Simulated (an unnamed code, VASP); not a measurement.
## GaBSb2 in VASP and in the unnamed code

Contents of POSCAR:

```
GaBSb2
1.0
    3.9942036122      0.0000000000      0.0000000000
    0.0000000000      3.9942036122      0.0000000000
    0.0000000000      0.0000000000      5.8003750337
B Sb Ga
1 2 1
Direct
    0.0000000000      0.0000000000      0.0000000000
    0.0000000000      0.5000000000      0.2172915758
    0.5000000000      0.0000000000      0.7827084242
    0.5000000000      0.5000000000      0.5000000000
```

Contents of INCAR.step1:

```
SYSTEM = GaBSb2
PREC     = Accurate       ! precision mode
ENCUT    = 520            ! plane-wave cutoff, eV
ISMEAR   = -1             ! smearing method
SIGMA    = 0.02           ! smearing width, eV
LREAL    = .FALSE.        ! projectors in reciprocal space
LASPH    = .TRUE.         ! aspherical terms in the spheres
NELM     = 80             ! most SCF steps
NBANDS   = 21             ! bands
GGA      = PE             ! functional
ALGO     = Normal         ! electronic algorithm
EDIFF    = 1E-4           ! SCF threshold, eV
LWAVE    = .TRUE.         ! write WAVECAR
LCHARG   = .FALSE.        ! write CHGCAR
```

INCAR.step2

```
SYSTEM = GaBSb2
PREC     = Accurate       ! precision mode
ENCUT    = 520            ! plane-wave cutoff, eV
EDIFF    = 1E-6           ! SCF threshold, eV
ISMEAR   = -1             ! smearing method
SIGMA    = 0.02           ! smearing width, eV
LREAL    = .FALSE.        ! projectors in reciprocal space
LASPH    = .TRUE.         ! aspherical terms in the spheres
NELM     = 80             ! most SCF steps
ALGO     = Normal         ! electronic algorithm
ISIF     = 2              ! what is computed and relaxed
LWAVE    = .FALSE.        ! write WAVECAR
LCHARG   = .TRUE.         ! write CHGCAR
METAGGA  = R2SCAN         ! meta-GGA
LMIXTAU  = .TRUE.       
LELF     = .TRUE.         ! ELF
LVHAR    = .TRUE.       
NBANDS   = 21             ! bands
ISTART   = 1
```

KPOINTS

```
Automatic mesh
0
G
  6 6 4
  0 0 0
```

Input for the unnamed code:

```yaml
crystal:
  lattice:
    - [3.9942036122, 0.0, 0.0]
    - [0.0, 3.9942036122, 0.0]
    - [0.0, 0.0, 5.8003750337]
  atoms:
    - { symbol: B, position: [0.0, 0.0, 0.0] }
    - { symbol: Sb, position: [0.0, 0.5, 0.2172915758] }
    - { symbol: Ga, position: [0.5, 0.5, 0.5] }
    - { symbol: Sb, position: [0.5, 0.0, 0.7827084242] }
kpoints:
  mp_grid: { grid: [6, 6, 4] }
  band_path:
    path:
      - [0.0, 0.0, 0.0]
      - [0.0, 0.5, 0.0]
      - [0.5, 0.5, 0.0]
      - [0.0, 0.0, 0.5]
      - [0.0, 0.5, 0.5]
      - [0.5, 0.5, 0.5]
    npoints: 1
hamiltonian:
  xc: r2scan
scf:
  occupations: { method: fermi_dirac, width: 0.02 }
  n_extra_bands: 5
output:
  forces: true
  stress: true
  eigenvalues: true
```

Alike in both runs: task single point; functional r2SCAN; k mesh 6 × 6 × 4; occupations fermi-dirac, width 0.02 eV; no spin polarisation.

|  | VASP | unnamed code |
| --- | --- | --- |
| version | VASP 6.6.1 | unnamed code |
| potentials or method | VASP PAW PBE potentials, release 64 (B, Sb, Ga_d) | plane waves, PAW |
| plane-wave cutoff (eV) | 520 | 500 |
| valence electrons in the cell | 26 | 46 |

```tsv
	VASP	unnamed code	unnamed code less VASP
pressure (GPa)	0.2	0.0	-0.19
rms of the force components (eV/Å)	0.007	0.000	-0.0065
```

VASP's potentials were made for PBE, not for r2SCAN. With one functional, cell and mesh, what is left measures potentials, basis and numerics. VASP's potentials hold 26 valence electrons a cell and the unnamed code's 46, so a difference there can come from the potentials and not from the codes.

Neither program's run includes spin-orbit coupling.

How long it took:

|  | VASP | unnamed code |
| --- | --- | --- |
| wall time | not given | 9.5 s |
| run on | 1 core | 2 threads |
| processor | Intel Xeon 8259CL | Arm Neoverse V2 |
| launch command | `mpirun -np 1 vasp_std > vasp.out` | `dft run input.yaml --threads 2 --pin off --max-ram 2764MiB --backend cpu --events-out ev --progress --plain --runs-dir out` |

Each run was timed once on a host shared with other jobs, which can slow it. A run may also have computed things that aren't shown. The unnamed code was a development build. These times show the scale of the cost.
